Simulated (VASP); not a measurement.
# KNaBi2O6 (P4/mmm) in VASP: relaxation of cell and atoms with PBE

Aim: the relaxation of cell and atoms of KNaBi2O6 with PBE.

Everything below comes from runs of VASP 6.6.1. Logs are shortened: lines on timing, memory, paths and dates and some standing lists are left out, and cuts for length are marked.

### Step 1. The cell of the first run

Symmetry: P4/mmm, No. 123, tetragonal system. Conventional cell: a = 4.255 Å, b = 4.255 Å, c = 8.529 Å, α = 90.00°, β = 90.00°, γ = 90.00°. Within 4.0 Å of K (site symmetry 4/mmm) lie 12 O at 3.01 to 3.02 Å and 8 Bi at 3.69 Å. Na (site symmetry 4/mmm) has 12 O at 3.01 Å and 8 Bi at 3.68 Å within 4.0 Å. Bi (site symmetry 4mm) has 6 O at 2.13 to 2.14 Å within 2.8 Å. O (site symmetry 2mm) has 2 Bi at 2.13 Å within 2.8 Å. O (site symmetry 4/mmm) has 2 Bi at 2.14 Å within 2.8 Å. Within 2.8 Å of O (site symmetry 4/mmm) lie 2 Bi at 2.13 Å.

### Step 2. Relaxation of cell and atoms, PBE

The input, INCAR:

```
PREC = Accurate
ENCUT = 600
EDIFF = 1E-6
ISMEAR = 0
SIGMA = 0.1
LREAL = F
LASPH = T
NELM = 80
ALGO = Fast
ISIF = 3
LWAVE = F
LCHARG = F
GGA = PE
IBRION = 2
NSW = 100
EDIFFG = -0.01
KPAR = 4
```

The input, KPOINTS:

```
regular mesh
0
Gamma
  10 10 6
```

The input, POSCAR:

```
KNaBi2O6
1.0
    4.2551026600      0.0000000000      0.0000000000
    0.0000000000      4.2551026600      0.0000000000
    0.0000000000      0.0000000000      8.5290508100
K Na Bi O
1 1 2 6
Direct
    0.5000000000      0.5000000000      0.5000000000
    0.5000000000      0.5000000000      0.0000000000
    0.0000000000      0.0000000000      0.7506995100
    0.0000000000      0.0000000000      0.2493004900
    0.5000000000      0.0000000000      0.7509667200
    0.5000000000      0.0000000000      0.2490332800
    0.0000000000      0.0000000000      0.5000000000
    0.0000000000      0.0000000000      0.0000000000
    0.0000000000      0.5000000000      0.7509667200
    0.0000000000      0.5000000000      0.2490332800
```

Potentials or basis: VASP PAW PBE potentials, release 64 (K_sv, Na_pv, Bi_d, O).

Launch:

```
cat potpaw_PBE.64/K_sv/POTCAR potpaw_PBE.64/Na_pv/POTCAR potpaw_PBE.64/Bi_d/POTCAR potpaw_PBE.64/O/POTCAR > POTCAR
mpirun -np 4 vasp_std > vasp.out
```

OUTCAR:

```text
PREC = Accurate
   ENCUT = 600
   EDIFF = 1E-6
   ISMEAR = 0
   LREAL = F
   LASPH = T
   NELM = 80
   ISIF = 3
   GGA = PE
   IBRION = 2
   NSW = 100
   EDIFFG = -0.01

 ion  position               nearest neighbor table
   1  0.500  0.500  0.500-   3 3.69   4 3.69   3 3.69   4 3.69   3 3.69   4 3.69   3 3.69   4 3.69

   2  0.500  0.500  0.000-
   3  0.000  0.000  0.751-   8 2.13   5 2.13   9 2.13   9 2.13   5 2.13   7 2.14   1 3.69   1 3.69
                             1 3.69   1 3.69
   4  0.000  0.000  0.249-   8 2.13   6 2.13  10 2.13  10 2.13   6 2.13   7 2.14   1 3.69   1 3.69
                             1 3.69   1 3.69
   5  0.500  0.000  0.751-   3 2.13   3 2.13
   6  0.500  0.000  0.249-   4 2.13   4 2.13
   7  0.000  0.000  0.500-   3 2.14   4 2.14
   8  0.000  0.000  0.000-   3 2.13   4 2.13
   9  0.000  0.500  0.751-   3 2.13   3 2.13
  10  0.000  0.500  0.249-   4 2.13   4 2.13

  LATTYP: Found a simple tetragonal cell.
 ALAT       =     4.2551026600
 C/A-ratio  =     2.0044289155

  Lattice vectors:

 A1 = (   4.2551026600,   0.0000000000,   0.0000000000)
 A2 = (   0.0000000000,   4.2551026600,   0.0000000000)
 A3 = (   0.0000000000,   0.0000000000,   8.5290508100)

Analysis of symmetry for initial positions (statically):
=====================================================================
 Subroutine PRICEL returns:
 Original cell was already a primitive cell.

 Routine SETGRP: Setting up the symmetry group for a
 simple tetragonal supercell.

 Subroutine GETGRP returns: Found 16 space group operations
 (whereof 16 operations were pure point group operations)
 out of a pool of 16 trial point group operations.

The static configuration has the point symmetry D_4h.

Analysis of symmetry for dynamics (positions and initial velocities):
=====================================================================
 Subroutine PRICEL returns:
 Original cell was already a primitive cell.

 Routine SETGRP: Setting up the symmetry group for a
 simple tetragonal supercell.

 Subroutine GETGRP returns: Found 16 space group operations
 (whereof 16 operations were pure point group operations)
 out of a pool of 16 trial point group operations.

The dynamic configuration has the point symmetry D_4h.

 Subroutine INISYM returns: Found 16 space group operations
 (whereof 16 operations are pure point group operations),
 and found     1 'primitive' translations

----------------------------------------------------------------------------------------

                                     Primitive cell

  volume of cell :     154.4261

  direct lattice vectors                    reciprocal lattice vectors
     4.255102660  0.000000000  0.000000000     0.235011956  0.000000000  0.000000000
     0.000000000  4.255102660  0.000000000     0.000000000  0.235011956  0.000000000
     0.000000000  0.000000000  8.529050810     0.000000000  0.000000000  0.117246341

  length of vectors
     4.255102660  4.255102660  8.529050810     0.235011956  0.235011956  0.117246341

  position of ions in fractional coordinates (direct lattice)
     0.500000000  0.500000000  0.500000000
     0.500000000  0.500000000  0.000000000
     0.000000000  0.000000000  0.750699510
     0.000000000  0.000000000  0.249300490
     0.500000000  0.000000000  0.750966720
     0.500000000  0.000000000  0.249033280
     0.000000000  0.000000000  0.500000000
     0.000000000  0.000000000  0.000000000
     0.000000000  0.500000000  0.750966720
     0.000000000  0.500000000  0.249033280

  ion indices of the primitive-cell ions
   primitive index   ion index
                 1           1
                 2           2
                 3           3
                 4           4
                 5           5
                 6           6
                 7           7
                 8           8
                 9           9
                10          10

----------------------------------------------------------------------------------------

 KPOINTS: regular mesh

Automatic generation of k-mesh.
 Grid dimensions read from file:
 generate k-points for:   10   10    6

 Generating k-lattice:

  Cartesian coordinates                     Fractional coordinates (reciprocal lattice)
     0.023501196  0.000000000  0.000000000     0.100000000  0.000000000  0.000000000
     0.000000000  0.023501196  0.000000000     0.000000000  0.100000000  0.000000000
     0.000000000  0.000000000  0.019541057     0.000000000  0.000000000  0.166666667

  Length of vectors
     0.023501196  0.023501196  0.019541057

  Shift w.r.t. Gamma in fractional coordinates (k-lattice)
     0.000000000  0.000000000  0.000000000

 Subroutine IBZKPT returns following result:
 ===========================================

 Found     84 irreducible k-points:

 Following reciprocal coordinates:
            Coordinates               Weight
  0.000000  0.000000  0.000000      1.000000
  0.100000  0.000000  0.000000      4.000000
  0.200000  0.000000  0.000000      4.000000
  0.300000  0.000000  0.000000      4.000000
  0.400000  0.000000  0.000000      4.000000
  0.500000  0.000000  0.000000      2.000000
[... 16 lines left out ...]
  0.100000  0.000000  0.166667      8.000000
  0.200000  0.000000  0.166667      8.000000
 [... further k-points ...]
   k-points           NKPTS =     84   k-points in BZ     NKDIM =     84   number of bands    NBANDS=     49
   number of dos      NEDOS =    301   number of ions     NIONS =     10
   total plane-waves  NPLWV =  90720
   dimension x,y,z NGX =    36 NGY =   36 NGZ =   70
   dimension x,y,z NGXF=    72 NGYF=   72 NGZF=  140
   ions per type =               1   1   2   6
   NGX,Y,Z   is equivalent  to a cutoff of  14.07, 14.07, 13.64 a.u.
   NGXF,Y,Z  is equivalent  to a cutoff of  28.13, 28.13, 27.29 a.u.
 SYSTEM =  unknown system
   PREC   = accura    normal or accurate (medium, high low for compatibility)
   ISTART =      0    job   : 0-new  1-cont  2-samecut
   ICHARG =      2    charge: 1-file 2-atom 10-const
   ISPIN  =      1    spin polarized calculation?
   LNONCOLLINEAR =      F non collinear calculations
   LSORBIT =      F    spin-orbit coupling
   LASPH  =      T    aspherical Exc in radial PAW
   ENCUT  =  600.0 eV  44.10 Ry    6.64 a.u.   8.50  8.50 17.03*2*pi/ulx,y,z
   NELM   =     80;   NELMIN=  2; NELMDL= -5     # of ELM steps
   EDIFF  = 0.1E-05   stopping-criterion for ELM
   LREAL  =      F    real-space projection
   EDIFFG = -.1E-01   stopping-criterion for IOM
   NSW    =    100    number of steps for IOM
   IBRION =      2    ionic relax: 0-MD 1-quasi-New 2-CG
   NFREE  =      1    steps in history (QN), initial steepest desc. (CG)
   ISIF   =      3    stress and relaxation
   ISYM   =      2    0-nonsym 1-usesym 2-fastsym
   POTIM  = 0.5000    time-step for ionic-motion
   TEBEG  =    0.0;   TEEND  =   0.0 temperature during run
   PSTRESS=    0.0 pullay stress
   NELECT =      82.0000    total number of electrons
   NUPDOWN=      -1.0000    fix difference up-down
   EMIN   =  10.00;   EMAX   =-10.00  energy-range for DOS
   EFERMI =   0.00;   METHOD = LEGACY
   ISMEAR =     0;   SIGMA  =   0.10  broadening in eV -4-tet -1-fermi 0-gaus
   EFERMI_NEDOS =   21; number of points for ismear=-14 and -15
   IALGO  =     68    algorithm
   IMIX   =      4    mixing-type and parameters
     AMIX     =   0.40;   BMIX     =  1.00
     AMIX_MAG =   1.60;   BMIX_MAG =  1.00
  volume/ion in A,a.u.               =      15.44       104.21
  Fermi-wavevector in a.u.,A,eV,Ry     =   1.325681  2.505175 23.911305  1.757431
  Thomas-Fermi vector in A             =   2.455124
   LORBIT       =      0    0 simple, 1 ext, 2 COOP (PROOUT), +10 PAW based schemes
   GGA     = PE    functional components
   LHFCALC =     F    Hartree Fock is set to
   AEXX    =    0.0000 exact exchange contribution
   IVDW    =     0    specifies the selected vdW correction
   LEPSILON=     F    determine dielectric tensor
   LRPA    =     F    only Hartree local field effects (RPA)
 conjugate gradient relaxation of ions
 non-spin polarized calculation
 RMM-DIIS sequential band-by-band and
 Gauss-broadening in eV      SIGMA  =   0.10
  energy-cutoff  :      600.00
  volume of cell :      154.43
 maximum number of plane-waves:      5194
 NGX is ok and might be reduce to    36

--------------------------------------- Ionic step        1  -------------------------------------------

 number of electron      82.0000014 magnetization

 Free energy of the ion-electron system (eV)
  ---------------------------------------------------
  ext. energy  EPLUGINS =         0.00000000
  ---------------------------------------------------
  free energy    TOTEN  =       -50.17723894 eV

  energy without entropy =      -50.14973886  energy(sigma->0) =      -50.16348890

------------------------ aborting loop because EDIFF is reached ----------------------------------------

  FORCE on cell =-STRESS in cart. coord.  units (eV):
  Direction    XX          YY          ZZ          XY          YZ          ZX
  --------------------------------------------------------------------------------------
  -------------------------------------------------------------------------------------
  Total       -0.4855823     -0.4855823     -0.9237080      0.0000000      0.0000000     -0.0000000
  in kB       -5.0379363     -5.0379363     -9.5835082      0.0000000      0.0000000     -0.0000000
  external PRESSURE =      -6.5531269 kB  Pullay stress =       0.0000000 kB
[... 113 lines left out ...]
  FREE ENERGIE OF THE ION-ELECTRON SYSTEM (eV)
  ---------------------------------------------------
  free  energy   TOTEN  =       -50.1840408956 eV

  energy  without entropy=      -50.1568249670  energy(sigma->0) =      -50.17043293

[... ionic steps 4 to 9 ...]

--------------------------------------- Ionic step       10  -------------------------------------------

 number of electron      82.0000028 magnetization

------------------------ aborting loop because EDIFF is reached ----------------------------------------
[... 83 lines left out ...]
--------------------------------------- Ionic step       12  -------------------------------------------

 number of electron      82.0000027 magnetization

 Free energy of the ion-electron system (eV)
  ---------------------------------------------------
  ext. energy  EPLUGINS =         0.00000000
  ---------------------------------------------------
  free energy    TOTEN  =       -50.21016759 eV

  energy without entropy =      -50.18390001  energy(sigma->0) =      -50.19703380

 E-fermi :   2.4208     XC(G=0):  -9.8048

 val. band max:        2.4168561421   @ k =   0.5000   0.5000   0.1667
 cond. band min:       2.4213913968   @ k =   0.4000   0.4000   0.1667
 fundamental gap:      0.0045352547
 Fermi energy:         2.4207576689

 k-point     1 :       0.0000    0.0000    0.0000
  band No.  band energies     occupation
      1     -25.2781      2.00000
      2     -19.9564      2.00000
      3     -19.9523      2.00000
      4     -19.9510      2.00000
      5     -19.7311      2.00000
      6     -19.3625      2.00000
[... 1237 lines left out ...]
     48      11.1828      0.00000
     49      11.3461      0.00000

 [... further k-points ...]
[... 5 lines left out ...]
  --------------------------------------------------------------------------------------
  -------------------------------------------------------------------------------------
  Total        0.0204022      0.0204022     -0.0315178      0.0000000     -0.0000000     -0.0000000
  in kB        0.2135019      0.2135019     -0.3298227      0.0000000     -0.0000000     -0.0000000
  external PRESSURE =       0.0323937 kB  Pullay stress =       0.0000000 kB
[... 25 lines left out ...]
  FREE ENERGIE OF THE ION-ELECTRON SYSTEM (eV)
  ---------------------------------------------------
  free  energy   TOTEN  =       -50.2101675904 eV

  energy  without entropy=      -50.1839000141  energy(sigma->0) =      -50.19703380

 reached required accuracy - stopping structural energy minimisation
```

It took 49 min on 4 MPI ranks of Oxide Virtual Turin-like, shared host; peak memory 0.79 GiB.

Results:

```
Free energy                           : -50.2102 eV
Relaxed volume                        : 15.31 Å³/atom
Relaxed cell                          : a = 4.246 Å, b = 4.246 Å, c = 8.493 Å, α = 90.00°, β = 90.00°, γ = 90.00°
Space group after relaxing (to 0.1 Å) : P4/mmm (No. 123)
Energy gained by relaxing             : 3.3 meV/atom
Ionic steps                           : 12
Pressure after relaxing               : 0.0 GPa
Largest force after relaxing          : 0.006 eV/Å
Band gap on the k mesh                : zero (bands 41 and 42 overlap by 0.84 eV)
```

Forces on the atoms (eV/Å):
```
K    0.000  0.000  0.000
Na   0.000  0.000  0.000
Bi   0.000  0.000 -0.006
Bi   0.000  0.000  0.006
O    0.000  0.000  0.002
O    0.000  0.000 -0.002
O    0.000  0.000  0.000
O    0.000  0.000  0.000
O    0.000  0.000  0.002
O    0.000  0.000 -0.002
```

Step by step:
```
step  energy change (eV)  largest force (eV/Å)  pressure (GPa)  volume (Å³)
   1              0.0000                0.1402           -0.66       154.43
   2             -0.0064                0.1358            0.14       153.02
   3             -0.0068                0.1343            0.39       152.57
   4             -0.0124                0.1194            0.33       152.66
   5             -0.0245                0.0723            0.13       152.93
   6             -0.0265                0.1247           -0.19       153.46
   7             -0.0295                0.0830           -0.06       153.22
   8             -0.0326                0.0497           -0.02       153.14
   9             -0.0329                0.0180           -0.03       153.16
  10             -0.0329                0.0247           -0.03       153.16
  11             -0.0329                0.0181            0.02       153.05
  12             -0.0329                0.0055            0.00       153.10
```

Final structure:
```xyz
10
Lattice="4.2457 0.0000 0.0000 0.0000 4.2457 0.0000 0.0000 0.0000 8.4934" Properties=species:S:1:pos:R:3 pbc="T T T"
K     2.1229    2.1229    4.2467
Na    2.1229    2.1229    0.0000
Bi    4.2457    0.0000    6.3858
Bi    0.0000    0.0000    2.1075
O     2.1229    0.0000    6.4783
O     2.1229    0.0000    2.0150
O     0.0000    0.0000    4.2467
O     0.0000    0.0000    0.0000
O     0.0000    2.1229    6.4783
O     0.0000    2.1229    2.0150
```

Caveat: spin-orbit coupling is left out, which moves the levels of the heavy elements.
